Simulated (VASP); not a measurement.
# AlN (F-43m) in VASP: single point with PBEsol

Aim: the single point of AlN with PBEsol.

Program: VASP 6.6.1. These are calculated values, not measurements. Logs are shortened: lines on timing, memory, paths and dates and some standing lists are left out, and cuts for length are marked.

### 1 The cell of the first run

It takes space group F-43m (No. 216, cubic). The conventional cell has a = 4.377 Å, b = 4.377 Å, c = 4.377 Å, α = 90.00°, β = 90.00°, γ = 90.00°. Within 2.5 Å of Al (site symmetry -43m) lie 4 N at 1.90 Å. N (site symmetry -43m) has 4 Al at 1.90 Å within 2.5 Å.

### 2 Single point, PBEsol

Contents of INCAR:

```
ALGO = Normal
EDIFF = 1E-6
ENCUT = 520
GGA = PS
ISIF = 2
ISMEAR = 0
LASPH = T
LCHARG = T
LELF = T
LREAL = F
LVHAR = T
LWAVE = F
NBANDS = 26
NELM = 60
PREC = Accurate
SIGMA = 0.05
```

Contents of KPOINTS:

```
k-points
0
Gamma
  6 6 6
```

Contents of POSCAR:

```
AlN
1.0
    4.3771405283      0.0000000000      0.0000000000
    0.0000000000     -4.3771405283      0.0000000000
    0.0000000000      0.0000000000     -4.3771405283
Al N
4 4
Direct
    0.0000000000      0.0000000000      0.0000000000
    0.5000000000      0.5000000000      0.0000000000
    0.5000000000      0.0000000000      0.5000000000
    0.0000000000      0.5000000000      0.5000000000
    0.7500000000      0.7500000000      0.7500000000
    0.2500000000      0.2500000000      0.7500000000
    0.2500000000      0.7500000000      0.2500000000
    0.7500000000      0.2500000000      0.2500000000
```

Potentials or basis: VASP PAW PBE potentials, release 64 (Al, N).

Launch:

```
$ cat potpaw_PBE.64/Al/POTCAR potpaw_PBE.64/N/POTCAR > POTCAR
$ mpirun -np 1 vasp_std > vasp.out
```

OUTCAR:

```text
EDIFF = 1E-6
   ENCUT = 520
   GGA = PS
   ISIF = 2
   ISMEAR = 0
   LASPH = T
   LREAL = F
   NELM = 60
   PREC = Accurate

 ion  position               nearest neighbor table
   1  0.000  0.000  0.000-   5 1.90   6 1.90   7 1.90   8 1.90   3 3.10   4 3.10   2 3.10   3 3.10
                             4 3.10   2 3.10   4 3.10   4 3.10   2 3.10   3 3.10   3 3.10   2 3.10
   2  0.500  0.500  0.000-   5 1.90   6 1.90   7 1.90   8 1.90   3 3.10   4 3.10   1 3.10   3 3.10
                             4 3.10   1 3.10   3 3.10   3 3.10   1 3.10   4 3.10   4 3.10   1 3.10
   3  0.500  0.000  0.500-   5 1.90   6 1.90   7 1.90   8 1.90   2 3.10   4 3.10   1 3.10   1 3.10
                             2 3.10   2 3.10   4 3.10   2 3.10   1 3.10   4 3.10   1 3.10   4 3.10
   4  0.000  0.500  0.500-   5 1.90   6 1.90   7 1.90   8 1.90   2 3.10   3 3.10   1 3.10   1 3.10
                             2 3.10   1 3.10   3 3.10   1 3.10   2 3.10   3 3.10   2 3.10   3 3.10
   5  0.750  0.750  0.750-   1 1.90   2 1.90   3 1.90   4 1.90
   6  0.250  0.250  0.750-   1 1.90   2 1.90   3 1.90   4 1.90
   7  0.250  0.750  0.250-   1 1.90   2 1.90   3 1.90   4 1.90
   8  0.750  0.250  0.250-   1 1.90   2 1.90   3 1.90   4 1.90

  LATTYP: Found a simple cubic cell.
 ALAT       =     4.3771405283

  Lattice vectors:

 A1 = (   4.3771405283,   0.0000000000,   0.0000000000)
 A2 = (   0.0000000000,  -4.3771405283,   0.0000000000)
 A3 = (   0.0000000000,   0.0000000000,  -4.3771405283)

Analysis of symmetry for initial positions (statically):
=====================================================================
 Subroutine PRICEL returns following result:

  LATTYP: Found a face centered cubic cell.
 ALAT       =     4.3771405283

  Lattice vectors:

 A1 = (   2.1885702641,   2.1885702641,   0.0000000000)
 A2 = (   2.1885702641,   0.0000000000,  -2.1885702641)
 A3 = (   0.0000000000,   2.1885702641,  -2.1885702641)

   4 primitive cells build up your supercell.

 Routine SETGRP: Setting up the symmetry group for a
 simple cubic supercell.

 Subroutine GETGRP returns: Found 24 space group operations
 (whereof 24 operations were pure point group operations)
 out of a pool of 48 trial point group operations.

The static configuration has the point symmetry T_d .

Analysis of symmetry for dynamics (positions and initial velocities):
=====================================================================
 Subroutine PRICEL returns following result:

  LATTYP: Found a face centered cubic cell.
 ALAT       =     4.3771405283

  Lattice vectors:

 A1 = (   2.1885702641,   2.1885702641,   0.0000000000)
 A2 = (   2.1885702641,   0.0000000000,  -2.1885702641)
 A3 = (   0.0000000000,   2.1885702641,  -2.1885702641)

   4 primitive cells build up your supercell.

 Routine SETGRP: Setting up the symmetry group for a
 simple cubic supercell.

 Subroutine GETGRP returns: Found 24 space group operations
 (whereof 24 operations were pure point group operations)
 out of a pool of 48 trial point group operations.

The dynamic configuration has the point symmetry T_d .

 Subroutine INISYM returns: Found 24 space group operations
 (whereof 24 operations are pure point group operations),
 and found     4 'primitive' translations

----------------------------------------------------------------------------------------

                                     Primitive cell

  volume of cell :      20.9658

  direct lattice vectors                    reciprocal lattice vectors
     2.188570264  2.188570264  0.000000000     0.228459652  0.228459652  0.228459652
     2.188570264  0.000000000 -2.188570264     0.228459652 -0.228459652 -0.228459652
     0.000000000  2.188570264 -2.188570264    -0.228459652  0.228459652 -0.228459652

  length of vectors
     3.095105750  3.095105750  3.095105750     0.395703724  0.395703724  0.395703724

  position of ions in fractional coordinates (direct lattice)
     0.000000000  0.000000000  0.000000000
     0.250000000  0.250000000  0.250000000

  ion indices of the primitive-cell ions
   primitive index   ion index
                 1           1
                 2           5

----------------------------------------------------------------------------------------

 KPOINTS: k-points

Automatic generation of k-mesh.
 Grid dimensions read from file:
 generate k-points for:    6    6    6

 Generating k-lattice:

  Cartesian coordinates                     Fractional coordinates (reciprocal lattice)
     0.038076609  0.000000000  0.000000000     0.166666667  0.000000000  0.000000000
     0.000000000 -0.038076609  0.000000000     0.000000000  0.166666667  0.000000000
     0.000000000  0.000000000 -0.038076609     0.000000000  0.000000000  0.166666667

  Length of vectors
     0.038076609  0.038076609  0.038076609

  Shift w.r.t. Gamma in fractional coordinates (k-lattice)
     0.000000000  0.000000000  0.000000000

 Subroutine IBZKPT returns following result:
 ===========================================

 Found     20 irreducible k-points:

 Following reciprocal coordinates:
            Coordinates               Weight
  0.000000  0.000000  0.000000      1.000000
  0.166667  0.000000  0.000000      6.000000
  0.333333  0.000000  0.000000      6.000000
  0.500000  0.000000  0.000000      3.000000
  0.166667  0.166667  0.000000     12.000000
  0.333333  0.166667  0.000000     24.000000
[... 12 lines left out ...]
  0.500000  0.500000  0.333333      6.000000
  0.500000  0.500000  0.500000      1.000000
   k-points           NKPTS =     20   k-points in BZ     NKDIM =     20   number of bands    NBANDS=     26
   number of dos      NEDOS =    301   number of ions     NIONS =      8
   total plane-waves  NPLWV =  46656
   dimension x,y,z NGX =    36 NGY =   36 NGZ =   36
   dimension x,y,z NGXF=    72 NGYF=   72 NGZF=   72
   ions per type =               4   4
   NGX,Y,Z   is equivalent  to a cutoff of  13.67, 13.67, 13.67 a.u.
   NGXF,Y,Z  is equivalent  to a cutoff of  27.35, 27.35, 27.35 a.u.
 SYSTEM =  unknown system
   PREC   = accura    normal or accurate (medium, high low for compatibility)
   ISTART =      0    job   : 0-new  1-cont  2-samecut
   ICHARG =      2    charge: 1-file 2-atom 10-const
   ISPIN  =      1    spin polarized calculation?
   LNONCOLLINEAR =      F non collinear calculations
   LSORBIT =      F    spin-orbit coupling
   LASPH  =      T    aspherical Exc in radial PAW
   ENCUT  =  520.0 eV  38.22 Ry    6.18 a.u.   8.14  8.14  8.14*2*pi/ulx,y,z
   NELM   =     60;   NELMIN=  2; NELMDL= -5     # of ELM steps
   EDIFF  = 0.1E-05   stopping-criterion for ELM
   LREAL  =      F    real-space projection
[... 7 lines left out ...]
   TEBEG  =    0.0;   TEEND  =   0.0 temperature during run
   PSTRESS=    0.0 pullay stress
   NELECT =      32.0000    total number of electrons
   NUPDOWN=      -1.0000    fix difference up-down
   EMIN   =  10.00;   EMAX   =-10.00  energy-range for DOS
   EFERMI =   0.00;   METHOD = LEGACY
   ISMEAR =     0;   SIGMA  =   0.05  broadening in eV -4-tet -1-fermi 0-gaus
   EFERMI_NEDOS =   21; number of points for ismear=-14 and -15
   IALGO  =     38    algorithm
   IMIX   =      4    mixing-type and parameters
     AMIX     =   0.40;   BMIX     =  1.00
     AMIX_MAG =   1.60;   BMIX_MAG =  1.00
  volume/ion in A,a.u.               =      10.48        70.74
  Fermi-wavevector in a.u.,A,eV,Ry     =   1.187411  2.243881 19.183459  1.409944
  Thomas-Fermi vector in A             =   2.323563
   LORBIT       =      0    0 simple, 1 ext, 2 COOP (PROOUT), +10 PAW based schemes
   GGA     = PS    functional components
   LHFCALC =     F    Hartree Fock is set to
   AEXX    =    0.0000 exact exchange contribution
   IVDW    =     0    specifies the selected vdW correction
   LEPSILON=     F    determine dielectric tensor
   LRPA    =     F    only Hartree local field effects (RPA)
 non-spin polarized calculation
 Gauss-broadening in eV      SIGMA  =   0.05
  energy-cutoff  :      520.00
  volume of cell :       83.86
 maximum number of plane-waves:      2301
 NGX is ok and might be reduce to    36

 number of electron      31.9999992 magnetization

 Free energy of the ion-electron system (eV)
  ---------------------------------------------------
  ext. energy  EPLUGINS =         0.00000000
  ---------------------------------------------------
  free energy    TOTEN  =       -62.44549069 eV

  energy without entropy =      -62.44549069  energy(sigma->0) =      -62.44549069

 E-fermi :   6.0347     XC(G=0): -11.1017

 val. band max:        5.8189087429   @ k =   0.0000   0.0000   0.0000
 cond. band min:       9.0029904133   @ k =   0.0000   0.0000   0.0000
 fundamental gap:      3.1840816704
 Fermi energy:         6.0347056215

 k-point     1 :       0.0000    0.0000    0.0000
  band No.  band energies     occupation
      1      -9.1027      2.00000
      2      -6.3973      2.00000
      3      -6.3973      2.00000
      4      -6.3973      2.00000
      5       0.8920      2.00000
      6       0.8920      2.00000
[... 18 lines left out ...]
     25      18.2264      0.00000
     26      18.2264      0.00000

 k-point     2 :       0.1667    0.0000    0.0000
  band No.  band energies     occupation
      1      -8.9663      2.00000
      2      -6.6521      2.00000
      3      -6.3829      2.00000
      4      -6.3829      2.00000
      5       1.0447      2.00000
      6       1.0447      2.00000
[... 18 lines left out ...]
     25      18.4230      0.00000
     26      18.4231      0.00000

 k-point     3 :       0.3333    0.0000    0.0000
  band No.  band energies     occupation
      1      -8.5718      2.00000
      2      -7.2659      2.00000
      3      -6.3541      2.00000
      4      -6.3541      2.00000
      5       1.4840      2.00000
      6       1.4840      2.00000
[... 18 lines left out ...]
     25      17.9948      0.00000
     26      18.4527      0.00000

 k-point     4 :       0.5000    0.0000    0.0000
  band No.  band energies     occupation
      1      -7.9697      2.00000
      2      -7.9697      2.00000
      3      -6.3395      2.00000
      4      -6.3395      2.00000
      5       2.0246      2.00000
      6       2.0246      2.00000
[... 18 lines left out ...]
     25      17.1653      0.00000
     26      17.1654      0.00000

 k-point     5 :       0.1667    0.1667    0.0000
  band No.  band energies     occupation
      1      -8.8331      2.00000
      2      -6.6184      2.00000
      3      -6.6184      2.00000
      4      -6.3836      2.00000
      5       1.1941      2.00000
      6       1.2391      2.00000
[... 18 lines left out ...]
     25      18.3265      0.00000
     26      18.7000      0.00000

 k-point     6 :       0.3333    0.1667    0.0000
  band No.  band energies     occupation
      1      -8.4491      2.00000
      2      -7.1944      2.00000
      3      -6.5361      2.00000
      4      -6.3985      2.00000
      5       1.4050      2.00000
      6       1.6122      2.00000
[... 311 lines left out ...]
 k-point    17 :       0.3333    0.3333    0.3333
  band No.  band energies     occupation
      1      -7.7104      2.00000
      2      -6.9132      2.00000
      3      -6.9132      2.00000
      4      -6.9132      2.00000
      5       0.4926      2.00000
      6       0.4926      2.00000
[... 18 lines left out ...]
     25      17.3996      0.00000
     26      17.3996      0.00000

 k-point    18 :       0.5000    0.3333    0.3333
  band No.  band energies     occupation
      1      -7.3116      2.00000
      2      -7.3116      2.00000
      3      -6.8819      2.00000
      4      -6.8819      2.00000
      5       0.2565      2.00000
      6       0.2565      2.00000
[... 18 lines left out ...]
     25      17.3584      0.00000
     26      17.3585      0.00000

 k-point    19 :       0.5000    0.5000    0.3333
  band No.  band energies     occupation
      1      -7.0728      2.00000
      2      -7.0728      2.00000
      3      -7.0728      2.00000
      4      -7.0728      2.00000
      5       0.2004      2.00000
      6       0.2004      2.00000
[... 18 lines left out ...]
     25      17.0672      0.00000
     26      17.0672      0.00000

 k-point    20 :       0.5000    0.5000    0.5000
  band No.  band energies     occupation
      1      -7.0375      2.00000
      2      -7.0375      2.00000
      3      -7.0375      2.00000
      4      -7.0375      2.00000
      5      -0.0674      2.00000
      6      -0.0674      2.00000
[... 18 lines left out ...]
     25      16.8155      0.00000
     26      16.8155      0.00000

------------------------ aborting loop because EDIFF is reached ----------------------------------------

  FORCE on cell =-STRESS in cart. coord.  units (eV):
  Direction    XX          YY          ZZ          XY          YZ          ZX
  --------------------------------------------------------------------------------------
  -------------------------------------------------------------------------------------
  Total        0.0292268      0.0292268      0.0292268      0.0000000     -0.0000000     -0.0000000
  in kB        0.5583683      0.5583683      0.5583683      0.0000000     -0.0000000     -0.0000000
  external PRESSURE =       0.5583683 kB  Pullay stress =       0.0000000 kB

 VOLUME and BASIS-vectors are now :
 -----------------------------------------------------------------------------
  energy-cutoff  :      520.00
  volume of cell :       83.86
      direct lattice vectors                 reciprocal lattice vectors
     4.377140528  0.000000000  0.000000000     0.228459652  0.000000000  0.000000000
     0.000000000 -4.377140528  0.000000000     0.000000000 -0.228459652  0.000000000
     0.000000000  0.000000000 -4.377140528     0.000000000  0.000000000 -0.228459652

 POSITION                                       TOTAL-FORCE (eV/Angst)
 -----------------------------------------------------------------------------------
      0.00000      0.00000      0.00000        -0.000000      0.000000      0.000000
      2.18857     -2.18857      0.00000        -0.000000      0.000000      0.000000
      2.18857      0.00000     -2.18857        -0.000000      0.000000      0.000000
      0.00000     -2.18857     -2.18857        -0.000000      0.000000      0.000000
      3.28286     -3.28286     -3.28286         0.000000      0.000000      0.000000
      1.09429     -1.09429     -3.28286        -0.000000     -0.000000     -0.000000
      1.09429     -3.28286     -1.09429         0.000000     -0.000000     -0.000000
      3.28286     -1.09429     -1.09429        -0.000000      0.000000     -0.000000
 -----------------------------------------------------------------------------------
    total drift:                                0.000000      0.000000     -0.000000

  FREE ENERGIE OF THE ION-ELECTRON SYSTEM (eV)
  ---------------------------------------------------
  free  energy   TOTEN  =       -62.4454906899 eV

  energy  without entropy=      -62.4454906899  energy(sigma->0) =      -62.44549069
```

Wall time 50 s (1 thread of Intel Xeon Platinum 8375C at 2.90GHz (Ice Lake), shared host); peak memory 0.2 GiB.

What came out:

| Quantity | Value |
| --- | --- |
| Free energy | -62.4455 eV |
| Pressure | 0.1 GPa |
| Band gap on the k mesh | 3.18 eV |

Caveat: the PAW data sets were made with another functional, which shifts forces and pressure a little.
